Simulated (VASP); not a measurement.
# BeH2 (P6_422) in VASP: notebook

Runs on BeH2. Level: PBE. Tasks: single point, relaxation of cell and atoms.

All numbers are computed with VASP 6.6.1; they aren't measurements. Logs are shortened: lines on timing, memory, paths and dates and some standing lists are left out, and cuts for length are marked.

## 1. The cell of the first run

Symmetry: P6_422, No. 181, hexagonal system. The conventional cell has a = 4.377 Å, b = 4.377 Å, c = 4.719 Å, α = 90.00°, β = 90.00°, γ = 120.00°. Be (site symmetry 222) has 4 H at 1.42 Å within 1.9 Å. Within 1.9 Å of H (site symmetry 2) lie 2 Be at 1.42 Å.

The cell was generated, and may not be a known phase.

## 2. Single point, PBE

The input, INCAR:

```
SYSTEM = BeH2
ALGO = Normal
EDIFF = 1E-7
ENCUT = 520
GGA = PE
ISIF = 2
ISMEAR = 0
LASPH = .TRUE.
LCHARG = .TRUE.
LELF = .TRUE.
LREAL = .FALSE.
LVHAR = .TRUE.
LWAVE = .FALSE.
NBANDS = 16
NELM = 60
PREC = Accurate
SIGMA = 0.02
```

The input, KPOINTS:

```
k-points
0
G
  6 6 6
  0 0 0
```

The input, POSCAR:

```
BeH2
1.0
    4.3768556451      0.0000000000      0.0000000000
   -2.1884278225      3.7904681773      0.0000000000
    0.0000000000      0.0000000000      4.7185230933
Be H
3 6
Direct
    0.0000000000      0.5000000000      0.3333333333
    0.5000000000      0.5000000000      0.6666666667
    0.5000000000      0.0000000000      0.0000000000
    0.8077632167      0.6155264334      0.5000000000
    0.1922367833      0.3844735666      0.5000000000
    0.8077632167      0.1922367833      0.1666666667
    0.1922367833      0.8077632167      0.1666666667
    0.3844735666      0.1922367833      0.8333333333
    0.6155264334      0.8077632167      0.8333333333
```

Potentials or basis: VASP PAW PBE potentials, release 64 (Be, H).

Launch:

```
$ cat potpaw_PBE.64/Be/POTCAR potpaw_PBE.64/H/POTCAR > POTCAR
$ mpirun -np 1 vasp_std > vasp.out
```

OUTCAR:

```text
SYSTEM = BeH2
   EDIFF = 1E-7
   ENCUT = 520
   GGA = PE
   ISIF = 2
   ISMEAR = 0
   LASPH = .TRUE.
   LREAL = .FALSE.
   NELM = 60
   PREC = Accurate

 ion  position               nearest neighbor table
   1  0.000  0.500  0.333-   6 1.42   7 1.42   4 1.42   5 1.42
   2  0.500  0.500  0.667-   8 1.42   9 1.42   4 1.42   5 1.42
   3  0.500  0.000  0.000-   8 1.42   9 1.42   6 1.42   7 1.42
   4  0.808  0.616  0.500-   1 1.42   2 1.42
   5  0.192  0.384  0.500-   1 1.42   2 1.42
   6  0.808  0.192  0.167-   1 1.42   3 1.42
   7  0.192  0.808  0.167-   1 1.42   3 1.42
   8  0.384  0.192  0.833-   2 1.42   3 1.42
   9  0.616  0.808  0.833-   2 1.42   3 1.42

  LATTYP: Found a hexagonal cell.
 ALAT       =     4.3768556451
 C/A-ratio  =     1.0780623068

  Lattice vectors:

 A1 = (   4.3768556451,   0.0000000000,   0.0000000000)
 A2 = (  -2.1884278225,   3.7904681773,   0.0000000000)
 A3 = (   0.0000000000,   0.0000000000,   4.7185230933)

Analysis of symmetry for initial positions (statically):
=====================================================================
 Subroutine PRICEL returns:
 Original cell was already a primitive cell.

 Routine SETGRP: Setting up the symmetry group for a
 hexagonal supercell.

 Subroutine GETGRP returns: Found 12 space group operations
 (whereof  4 operations were pure point group operations)
 out of a pool of 24 trial point group operations.

The static configuration has the point symmetry D_2 .
 The point group associated with its full space group is D_6 .

Analysis of symmetry for dynamics (positions and initial velocities):
=====================================================================
 Subroutine PRICEL returns:
 Original cell was already a primitive cell.

 Routine SETGRP: Setting up the symmetry group for a
 hexagonal supercell.

 Subroutine GETGRP returns: Found 12 space group operations
 (whereof  4 operations were pure point group operations)
 out of a pool of 24 trial point group operations.

The dynamic configuration has the point symmetry D_2 .
 The point group associated with its full space group is D_6 .

 Subroutine INISYM returns: Found 12 space group operations
 (whereof  4 operations are pure point group operations),
 and found     1 'primitive' translations

----------------------------------------------------------------------------------------

                                     Primitive cell

  volume of cell :      78.2819
[... 113 lines left out ...]
   PSTRESS=    0.0 pullay stress
   NELECT =      12.0000    total number of electrons
   NUPDOWN=      -1.0000    fix difference up-down
   EMIN   =  10.00;   EMAX   =-10.00  energy-range for DOS
   EFERMI =   0.00;   METHOD = LEGACY
   ISMEAR =     0;   SIGMA  =   0.02  broadening in eV -4-tet -1-fermi 0-gaus
   EFERMI_NEDOS =   21; number of points for ismear=-14 and -15
   IALGO  =     38    algorithm
   IMIX   =      4    mixing-type and parameters
     AMIX     =   0.40;   BMIX     =  1.00
     AMIX_MAG =   1.60;   BMIX_MAG =  1.00
  volume/ion in A,a.u.               =       8.70        58.70
  Fermi-wavevector in a.u.,A,eV,Ry     =   0.876156  1.655695 10.444507  0.767650
  Thomas-Fermi vector in A             =   1.995927
   LORBIT       =      0    0 simple, 1 ext, 2 COOP (PROOUT), +10 PAW based schemes
   GGA     = PE    functional components
   LHFCALC =     F    Hartree Fock is set to
   AEXX    =    0.0000 exact exchange contribution
   IVDW    =     0    specifies the selected vdW correction
   LEPSILON=     F    determine dielectric tensor
   LRPA    =     F    only Hartree local field effects (RPA)
 non-spin polarized calculation
 Gauss-broadening in eV      SIGMA  =   0.02
  energy-cutoff  :      520.00
  volume of cell :       78.28
 maximum number of plane-waves:      2123
 NGX is ok and might be reduce to    36
   NGX = 17   NGY = 17   NGZ = 17

 number of electron      11.9999998 magnetization

 Free energy of the ion-electron system (eV)
  ---------------------------------------------------
  ext. energy  EPLUGINS =         0.00000000
  ---------------------------------------------------
  free energy    TOTEN  =       -31.78592212 eV

  energy without entropy =      -31.78592212  energy(sigma->0) =      -31.78592212

 E-fermi :  -2.6044     XC(G=0):  -7.6479

 val. band max:       -2.7156692397   @ k =   0.0000   0.0000   0.5000
 cond. band min:       3.2804443639   @ k =   0.5000   0.0000   0.5000
 fundamental gap:      5.9961136036
 Fermi energy:        -2.6044038066

 k-point     1 :       0.0000    0.0000    0.0000
  band No.  band energies     occupation
      1      -8.6802      2.00000
      2      -4.5809      2.00000
      3      -4.5809      2.00000
      4      -3.5354      2.00000
      5      -3.5354      2.00000
      6      -3.0427      2.00000
[... 433 lines left out ...]
      3      -4.4936      2.00000
      4      -4.4132      2.00000
      5      -3.3860      2.00000
      6      -3.2139      2.00000
[... 8 lines left out ...]
     15      10.8004      0.00000
     16      11.3396      0.00000

 [... further k-points ...]

------------------------ aborting loop because EDIFF is reached ----------------------------------------

  FORCE on cell =-STRESS in cart. coord.  units (eV):
  Direction    XX          YY          ZZ          XY          YZ          ZX
  --------------------------------------------------------------------------------------
  -------------------------------------------------------------------------------------
  Total       -0.0034777     -0.0034777     -0.0122676     -0.0000000     -0.0000000      0.0000000
  in kB       -0.0711776     -0.0711776     -0.2510773     -0.0000000     -0.0000000      0.0000000
  external PRESSURE =      -0.1311442 kB  Pullay stress =       0.0000000 kB

 VOLUME and BASIS-vectors are now :
 -----------------------------------------------------------------------------
  energy-cutoff  :      520.00
  volume of cell :       78.28
      direct lattice vectors                 reciprocal lattice vectors
     4.376855645  0.000000000  0.000000000     0.228474522  0.131909827  0.000000000
    -2.188427823  3.790468177  0.000000000     0.000000000  0.263819653  0.000000000
     0.000000000  0.000000000  4.718523093     0.000000000  0.000000000  0.211930721

 POSITION                                       TOTAL-FORCE (eV/Angst)
 -----------------------------------------------------------------------------------
     -1.09421      1.89523      1.57284        -0.000000      0.000000      0.000000
      1.09421      1.89523      3.14568        -0.000000     -0.000000      0.000000
      2.18843      0.00000      0.00000        -0.000000      0.000000      0.000000
      2.18843      2.33313      2.35926         0.000000      0.004442     -0.000000
      0.00000      1.45733      2.35926        -0.000000     -0.004442      0.000000
      3.11477      0.72867      0.78642         0.003847     -0.002221     -0.000000
     -0.92634      3.06180      0.78642        -0.003847      0.002221     -0.000000
      1.26209      0.72867      3.93210        -0.003847     -0.002221      0.000000
      0.92634      3.06180      3.93210         0.003847      0.002221      0.000000
 -----------------------------------------------------------------------------------
    total drift:                               -0.000000      0.000000     -0.000000

  FREE ENERGIE OF THE ION-ELECTRON SYSTEM (eV)
  ---------------------------------------------------
  free  energy   TOTEN  =       -31.7859221189 eV

  energy  without entropy=      -31.7859221189  energy(sigma->0) =      -31.78592212
```

It took 27 s on 1 thread of Intel Xeon Platinum 8375C at 2.90GHz (Ice Lake), shared host; peak memory 0.2 GiB.

What came out:

- Free energy: -31.7859 eV
- Pressure: 0.0 GPa
- Largest force: 0.004 eV/Å
- Band gap on the k mesh: 6.00 eV (least direct gap 6.59 eV)

Forces in eV/Å, atoms in the order of the input:
```
Be   0.000  0.000  0.000
Be   0.000  0.000  0.000
Be   0.000  0.000  0.000
H    0.000  0.004  0.000
H    0.000 -0.004  0.000
H    0.004 -0.002  0.000
H   -0.004  0.002  0.000
H   -0.004 -0.002  0.000
H    0.004  0.002  0.000
```

Levels at points of the mesh, in eV from the valence-band top:
```tsv
k point	band 3	band 4	band 5	band 6	band 7	band 8	band 9	band 10
(0.00, 0.00, 0.00)	-1.87	-0.82	-0.82	-0.33	7.51	7.51	9.16	9.43
(0.50, 0.00, 0.00)	-1.91	-1.02	-0.71	-0.64	6.39	6.45	8.03	8.37
(0.00, 0.00, 0.50)	-1.06	-0.30	-0.30	0.00	7.02	7.02	7.57	7.57
(0.50, 0.00, 0.50)	-2.58	-2.04	-0.83	-0.60	6.00	6.44	8.55	8.81
```

## 3. Relaxation of cell and atoms, PBE

The input, INCAR:

```
PREC = Accurate
ENCUT = 600
EDIFF = 1E-6
ISMEAR = 0
SIGMA = 0.02
LREAL = F
LASPH = T
NELM = 60
ALGO = Normal
ISIF = 3
LWAVE = F
LCHARG = F
GGA = PE
IBRION = 2
NSW = 100
EDIFFG = -0.01
```

The input, KPOINTS:

```
Automatic mesh
0
Gamma
  6 6 6
```

The input, POSCAR:

```
BeH2
1.0
    4.3733565428      0.0000000000      0.0000000000
   -2.1866782714      3.7874378658      0.0000000000
    0.0000000000      0.0000000000      4.7178058188
Be H
3 6
Direct
    0.0000000000      0.5000000000      0.3333333333
    0.5000000000      0.5000000000      0.6666666667
    0.5000000000      0.0000000000      0.0000000000
    0.8079834938      0.6159669877      0.5000000000
    0.1920165062      0.3840330123      0.5000000000
    0.8079834938      0.1920165062      0.1666666667
    0.1920165062      0.8079834938      0.1666666667
    0.3840330123      0.1920165062      0.8333333333
    0.6159669877      0.8079834938      0.8333333333
```

Potentials or basis: VASP PAW PBE potentials, release 64 (Be, H).

Launch:

```
$ cat potpaw_PBE.64/Be/POTCAR potpaw_PBE.64/H/POTCAR > POTCAR
$ mpirun -np 1 vasp_std > vasp.out
```

It took 21 s on 1 thread of Intel Xeon Platinum 8375C at 2.90GHz (Ice Lake), shared host; peak memory 0.22 GiB.

Results (log left out):

* Free energy: -31.7892 eV
* Pressure after relaxing: 0.1 GPa
* Band gap on the k mesh: 6.00 eV (least direct gap 6.59 eV)

Forces on the atoms (eV/Å):
```
Be   0.000  0.000  0.000
Be   0.000  0.000  0.000
Be   0.000  0.000  0.000
H    0.000  0.002  0.000
H    0.000 -0.002  0.000
H    0.002 -0.001  0.000
H   -0.002  0.001  0.000
H   -0.002 -0.001  0.000
H    0.002  0.001  0.000
```

Final structure:
```yaml
crystal:
  lattice:
    - [4.37336, 0.00000, 0.00000]
    - [-2.18668, 3.78744, 0.00000]
    - [0.00000, 0.00000, 4.71781]
  atoms:
    - { symbol: Be, position: [0.00000, 0.50000, 0.33333] }
    - { symbol: Be, position: [0.50000, 0.50000, 0.66667] }
    - { symbol: Be, position: [0.50000, 0.00000, 0.00000] }
    - { symbol: H, position: [0.80798, 0.61597, 0.50000] }
    - { symbol: H, position: [0.19202, 0.38403, 0.50000] }
    - { symbol: H, position: [0.80798, 0.19202, 0.16667] }
    - { symbol: H, position: [0.19202, 0.80798, 0.16667] }
    - { symbol: H, position: [0.38403, 0.19202, 0.83333] }
    - { symbol: H, position: [0.61597, 0.80798, 0.83333] }
```

Levels at points of the mesh, in eV from the valence-band top:
```csv
k point,band 3,band 4,band 5,band 6,band 7,band 8,band 9,band 10
"(0.00, 0.00, 0.00)",-1.87,-0.82,-0.82,-0.32,7.51,7.51,9.17,9.43
"(0.50, 0.00, 0.00)",-1.91,-1.02,-0.71,-0.64,6.39,6.45,8.04,8.37
"(0.00, 0.00, 0.50)",-1.06,-0.29,-0.29,0.00,7.03,7.03,7.58,7.58
"(0.50, 0.00, 0.50)",-2.58,-2.05,-0.84,-0.59,6.00,6.44,8.55,8.82
```

Caveat: the relaxation stopped at its first step, so nothing moved.
